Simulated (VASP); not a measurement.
# CaAlBrCl3 (I-4m2) in VASP: single point with PBE

Aim: the single point of CaAlBrCl3 with PBE.

All numbers are computed with VASP 6.6.1; they aren't measurements. Logs are shortened: lines on timing, memory, paths and dates and some standing lists are left out, and cuts for length are marked.

## (1) The cell of the first run

The structure is tetragonal, space group I-4m2 (No. 119). Conventional cell: a = 5.576 Å, b = 5.576 Å, c = 12.088 Å, α = 90.00°, β = 90.00°, γ = 90.00°. Within 3.7 Å of Ca (site symmetry -4m2) lie 4 Cl at 2.79 Å. Within 3.7 Å of Al (site symmetry -4m2) lie 4 Cl at 2.79 Å. Within 4.2 Å of Br (site symmetry -4m2) lie 6 Cl at 3.09 to 3.94 Å and 4 Ca at 4.11 Å and 4 Al at 4.11 Å. Within 3.7 Å of Cl (site symmetry 2mm) lie 2 Al at 2.79 Å and 2 Ca at 2.79 Å and 1 Cl at 2.95 Å and 1 Br at 3.09 Å. Cl (site symmetry -4m2) has 2 Cl at 2.95 Å and 4 Br at 3.94 Å and 4 Ca at 4.11 Å and 4 Al at 4.11 Å within 4.2 Å.

The cell was generated, and may not be a known phase.

## (2) Single point, PBE

File INCAR:

```
PREC = Accurate
ENCUT = 500
EDIFF = 1E-6
ISMEAR = 0
SIGMA = 0.2
LREAL = False
LASPH = True
NELM = 120
ALGO = Normal
ISIF = 2
LWAVE = False
LCHARG = False
GGA = PE
NBANDS = 30
GGA_COMPAT = False
```

File KPOINTS:

```
regular mesh
0
Gamma
  4 4 4
```

File POSCAR:

```
CaAlBrCl3
1.0
   -2.7878605056      2.7878605056      6.0439125733
    2.7878605056     -2.7878605056      6.0439125733
    2.7878605056      2.7878605056     -6.0439125733
Ca Al Br Cl
1 1 1 3
Direct
    0.2500000000      0.7500000000      0.5000000000
    0.7500000000      0.2500000000      0.5000000000
    0.0000000000      0.0000000000      0.0000000000
    0.7444421705      0.7444421705      0.0000000000
    0.2555578295      0.2555578295      0.0000000000
    0.5000000000      0.5000000000      0.0000000000
```

Potentials or basis: VASP PAW PBE potentials, release 64 (Ca_sv, Al, Br, Cl).

Command:

```sh
$ cat potpaw_PBE.64/Ca_sv/POTCAR potpaw_PBE.64/Al/POTCAR potpaw_PBE.64/Br/POTCAR potpaw_PBE.64/Cl/POTCAR > POTCAR
$ mpirun -np 1 vasp_std > vasp.out
```

OUTCAR:

```text
PREC = Accurate
   ENCUT = 500
   EDIFF = 1E-6
   ISMEAR = 0
   LREAL = False
   LASPH = True
   NELM = 120
   ISIF = 2
   GGA = PE

 ion  position               nearest neighbor table
   1  0.250  0.750  0.500-   5 2.79   4 2.79   5 2.79   4 2.79
   2  0.750  0.250  0.500-   5 2.79   4 2.79   5 2.79   4 2.79
   3  0.000  0.000  0.000-
   4  0.744  0.744  0.000-   1 2.79   2 2.79   1 2.79   2 2.79
   5  0.256  0.256  0.000-   1 2.79   2 2.79   1 2.79   2 2.79
   6  0.500  0.500  0.000-

  LATTYP: Found a body centered tetragonal cell.
 ALAT       =     5.5757210112
 C/A-ratio  =     2.1679393790

  Lattice vectors:

 A1 = (  -2.7878605056,   2.7878605056,   6.0439125733)
 A2 = (   2.7878605056,  -2.7878605056,   6.0439125733)
 A3 = (   2.7878605056,   2.7878605056,  -6.0439125733)

Analysis of symmetry for initial positions (statically):
=====================================================================
 Subroutine PRICEL returns:
 Original cell was already a primitive cell.

 Routine SETGRP: Setting up the symmetry group for a
 body centered tetragonal supercell.

 Subroutine GETGRP returns: Found  8 space group operations
 (whereof  8 operations were pure point group operations)
 out of a pool of 16 trial point group operations.

The static configuration has the point symmetry D_2d.

Analysis of symmetry for dynamics (positions and initial velocities):
=====================================================================
 Subroutine PRICEL returns:
 Original cell was already a primitive cell.

 Routine SETGRP: Setting up the symmetry group for a
 body centered tetragonal supercell.

 Subroutine GETGRP returns: Found  8 space group operations
 (whereof  8 operations were pure point group operations)
 out of a pool of 16 trial point group operations.

The dynamic configuration has the point symmetry D_2d.

 Subroutine INISYM returns: Found  8 space group operations
 (whereof  8 operations are pure point group operations),
 and found     1 'primitive' translations

----------------------------------------------------------------------------------------

                                     Primitive cell

  volume of cell :     187.8972

  direct lattice vectors                    reciprocal lattice vectors
    -2.787860506  2.787860506  6.043912573     0.000000000  0.179349002  0.082727868
     2.787860506 -2.787860506  6.043912573     0.179349002  0.000000000  0.082727868
     2.787860506  2.787860506 -6.043912573     0.179349002  0.179349002  0.000000000

  length of vectors
     7.216177076  7.216177076  7.216177076     0.197509404  0.197509404  0.253637791

  position of ions in fractional coordinates (direct lattice)
     0.250000000  0.750000000  0.500000000
     0.750000000  0.250000000  0.500000000
     0.000000000  0.000000000  0.000000000
     0.744442171  0.744442171  0.000000000
     0.255557829  0.255557829  0.000000000
     0.500000000  0.500000000  0.000000000

  ion indices of the primitive-cell ions
   primitive index   ion index
                 1           1
                 2           2
                 3           3
                 4           4
                 5           5
                 6           6

----------------------------------------------------------------------------------------

 KPOINTS: regular mesh

Automatic generation of k-mesh.
 Grid dimensions read from file:
 generate k-points for:    4    4    4

 Generating k-lattice:

  Cartesian coordinates                     Fractional coordinates (reciprocal lattice)
     0.000000000  0.044837251  0.020681967     0.250000000  0.000000000  0.000000000
     0.044837251  0.000000000  0.020681967     0.000000000  0.250000000  0.000000000
     0.044837251  0.044837251  0.000000000     0.000000000  0.000000000  0.250000000

  Length of vectors
     0.049377351  0.049377351  0.063409448

  Shift w.r.t. Gamma in fractional coordinates (k-lattice)
     0.000000000  0.000000000  0.000000000

 Subroutine IBZKPT returns following result:
 ===========================================

 Found     13 irreducible k-points:

 Following reciprocal coordinates:
            Coordinates               Weight
  0.000000  0.000000  0.000000      1.000000
  0.250000  0.000000  0.000000      8.000000
  0.500000  0.000000  0.000000      4.000000
  0.250000  0.250000  0.000000      8.000000
  0.500000  0.250000  0.000000     16.000000
 -0.250000  0.250000  0.000000      4.000000
  0.500000  0.500000  0.000000      2.000000
  0.250000  0.250000  0.250000      2.000000
 -0.250000  0.250000  0.250000      4.000000
  0.500000  0.500000  0.250000      4.000000
 -0.250000  0.500000  0.250000      8.000000
 -0.250000 -0.250000  0.250000      2.000000
  0.500000  0.500000  0.500000      1.000000
   k-points           NKPTS =     13   k-points in BZ     NKDIM =     13   number of bands    NBANDS=     30
   number of dos      NEDOS =    301   number of ions     NIONS =      6
   total plane-waves  NPLWV = 157464
   dimension x,y,z NGX =    54 NGY =   54 NGZ =   54
   dimension x,y,z NGXF=   108 NGYF=  108 NGZF=  108
   ions per type =               1   1   1   3
   NGX,Y,Z   is equivalent  to a cutoff of  12.44, 12.44, 12.44 a.u.
   NGXF,Y,Z  is equivalent  to a cutoff of  24.88, 24.88, 24.88 a.u.
 SYSTEM =  unknown system
   PREC   = accura    normal or accurate (medium, high low for compatibility)
   ISTART =      0    job   : 0-new  1-cont  2-samecut
   ICHARG =      2    charge: 1-file 2-atom 10-const
   ISPIN  =      1    spin polarized calculation?
   LNONCOLLINEAR =      F non collinear calculations
   LSORBIT =      F    spin-orbit coupling
   LASPH  =      T    aspherical Exc in radial PAW
   ENCUT  =  500.0 eV  36.75 Ry    6.06 a.u.  13.16 13.16 13.16*2*pi/ulx,y,z
   NELM   =    120;   NELMIN=  2; NELMDL= -5     # of ELM steps
   EDIFF  = 0.1E-05   stopping-criterion for ELM
   LREAL  =      F    real-space projection
   EDIFFG = 0.1E-04   stopping-criterion for IOM
   NSW    =      0    number of steps for IOM
   IBRION =     -1    ionic relax: 0-MD 1-quasi-New 2-CG
   NFREE  =      0    steps in history (QN), initial steepest desc. (CG)
   ISIF   =      2    stress and relaxation
   ISYM   =      2    0-nonsym 1-usesym 2-fastsym
   POTIM  = 0.5000    time-step for ionic-motion
   TEBEG  =    0.0;   TEEND  =   0.0 temperature during run
   PSTRESS=    0.0 pullay stress
   NELECT =      41.0000    total number of electrons
   NUPDOWN=      -1.0000    fix difference up-down
   EMIN   =  10.00;   EMAX   =-10.00  energy-range for DOS
   EFERMI =   0.00;   METHOD = LEGACY
   ISMEAR =     0;   SIGMA  =   0.20  broadening in eV -4-tet -1-fermi 0-gaus
   EFERMI_NEDOS =   21; number of points for ismear=-14 and -15
   IALGO  =     38    algorithm
   IMIX   =      4    mixing-type and parameters
     AMIX     =   0.40;   BMIX     =  1.00
     AMIX_MAG =   1.60;   BMIX_MAG =  1.00
  volume/ion in A,a.u.               =      31.32       211.33
  Fermi-wavevector in a.u.,A,eV,Ry     =   0.985589  1.862494 13.216516  0.971387
  Thomas-Fermi vector in A             =   2.116908
   LORBIT       =      0    0 simple, 1 ext, 2 COOP (PROOUT), +10 PAW based schemes
   GGA     = PE    functional components
   LHFCALC =     F    Hartree Fock is set to
   AEXX    =    0.0000 exact exchange contribution
   IVDW    =     0    specifies the selected vdW correction
   LEPSILON=     F    determine dielectric tensor
   LRPA    =     F    only Hartree local field effects (RPA)
 non-spin polarized calculation
 Gauss-broadening in eV      SIGMA  =   0.20
  energy-cutoff  :      500.00
  volume of cell :      187.90
 maximum number of plane-waves:      4800
 NGX is ok and might be reduce to    54

 number of electron      41.0000000 magnetization

 Free energy of the ion-electron system (eV)
  ---------------------------------------------------
  ext. energy  EPLUGINS =         0.00000000
  ---------------------------------------------------
  free energy    TOTEN  =       -17.42717507 eV

  energy without entropy =      -17.34681760  energy(sigma->0) =      -17.38699633

 E-fermi :   1.0685     XC(G=0):  -7.7210

 val. band max:        1.0415781633   @ k =   0.5000   0.2500   0.0000
 cond. band min:       1.1009815191   @ k =  -0.2500   0.5000   0.2500
 fundamental gap:      0.0594033559
 Fermi energy:         1.0684630497

 k-point     1 :       0.0000    0.0000    0.0000
  band No.  band energies     occupation
      1     -41.2896      2.00000
      2     -22.2622      2.00000
      3     -22.2465      2.00000
      4     -22.2465      2.00000
      5     -15.0589      2.00000
      6     -14.7795      2.00000
[... 22 lines left out ...]
     29       6.8084      0.00000
     30       6.8084      0.00000

 k-point     2 :       0.2500    0.0000    0.0000
  band No.  band energies     occupation
      1     -41.2896      2.00000
      2     -22.2621      2.00000
      3     -22.2552      2.00000
      4     -22.2464      2.00000
      5     -14.9946      2.00000
      6     -14.7906      2.00000
[... 22 lines left out ...]
     29       5.6844      0.00000
     30       6.7588      0.00000

 k-point     3 :       0.5000    0.0000    0.0000
  band No.  band energies     occupation
      1     -41.2895      2.00000
      2     -22.2639      2.00000
      3     -22.2621      2.00000
      4     -22.2462      2.00000
      5     -14.9093      2.00000
      6     -14.8220      2.00000
[... 22 lines left out ...]
     29       6.6146      0.00000
     30       6.7731      0.00000

 k-point     4 :       0.2500    0.2500    0.0000
  band No.  band energies     occupation
      1     -41.2895      2.00000
      2     -22.2621      2.00000
      3     -22.2551      2.00000
      4     -22.2550      2.00000
      5     -14.9282      2.00000
      6     -14.8017      2.00000
[... 253 lines left out ...]
     29       5.7106      0.00000
     30       6.5878      0.00000

 k-point    12 :      -0.2500   -0.2500    0.2500
  band No.  band energies     occupation
      1     -41.2896      2.00000
      2     -22.2623      2.00000
      3     -22.2465      2.00000
      4     -22.2465      2.00000
      5     -15.0427      2.00000
      6     -14.7943      2.00000
[... 22 lines left out ...]
     29       6.6013      0.00000
     30       6.8828      0.00000

 k-point    13 :       0.5000    0.5000    0.5000
  band No.  band energies     occupation
      1     -41.2896      2.00000
      2     -22.2623      2.00000
      3     -22.2465      2.00000
      4     -22.2465      2.00000
      5     -15.0262      2.00000
      6     -14.8089      2.00000
[... 22 lines left out ...]
     29       6.9807      0.00000
     30       7.0056      0.00000

------------------------ aborting loop because EDIFF is reached ----------------------------------------

  FORCE on cell =-STRESS in cart. coord.  units (eV):
  Direction    XX          YY          ZZ          XY          YZ          ZX
  --------------------------------------------------------------------------------------
  -------------------------------------------------------------------------------------
  Total       -0.1600341     -0.1600341      0.1120667      0.0000000      0.0000000     -0.0000000
  in kB       -1.3645924     -1.3645924      0.9555794      0.0000000      0.0000000     -0.0000000
  external PRESSURE =      -0.5912018 kB  Pullay stress =       0.0000000 kB

 VOLUME and BASIS-vectors are now :
 -----------------------------------------------------------------------------
  energy-cutoff  :      500.00
  volume of cell :      187.90
      direct lattice vectors                 reciprocal lattice vectors
    -2.787860506  2.787860506  6.043912573     0.000000000  0.179349002  0.082727868
     2.787860506 -2.787860506  6.043912573     0.179349002  0.000000000  0.082727868
     2.787860506  2.787860506 -6.043912573     0.179349002  0.179349002  0.000000000

 POSITION                                       TOTAL-FORCE (eV/Angst)
 -----------------------------------------------------------------------------------
      2.78786     -0.00000      3.02196        -0.000000      0.000000     -0.000000
     -0.00000      2.78786      3.02196        -0.000000      0.000000     -0.000000
      0.00000      0.00000      0.00000        -0.000000      0.000000     -0.000000
      0.00000      0.00000      8.99869         0.000000     -0.000000     -0.001848
      0.00000      0.00000      3.08914         0.000000     -0.000000      0.001848
      0.00000      0.00000      6.04391        -0.000000      0.000000     -0.000000
 -----------------------------------------------------------------------------------
    total drift:                                0.000000     -0.000000      0.000000

  FREE ENERGIE OF THE ION-ELECTRON SYSTEM (eV)
  ---------------------------------------------------
  free  energy   TOTEN  =       -17.4271750700 eV

  energy  without entropy=      -17.3468175977  energy(sigma->0) =      -17.38699633
```

Run time: 2.3 min. Hardware: 1 thread of Intel Xeon 8481C, shared host; peak memory 0.44 GiB.

Results:

| Item | Value |
| --- | --- |
| Free energy | -17.4272 eV |
| Pressure | -0.1 GPa |
| Band gap on the k mesh | zero (an odd number of electrons rules out a gap without spin polarisation) |

Stress tensor (GPa, compression positive):
```
-0.14  0.00  0.00
 0.00 -0.14  0.00
 0.00  0.00  0.10
```

Caveat: an odd number of electrons without spin polarisation forces a metal; a magnetic or distorted state may lie lower.

The gap in the log of VASP goes by the Fermi energy; the results here count the filled bands.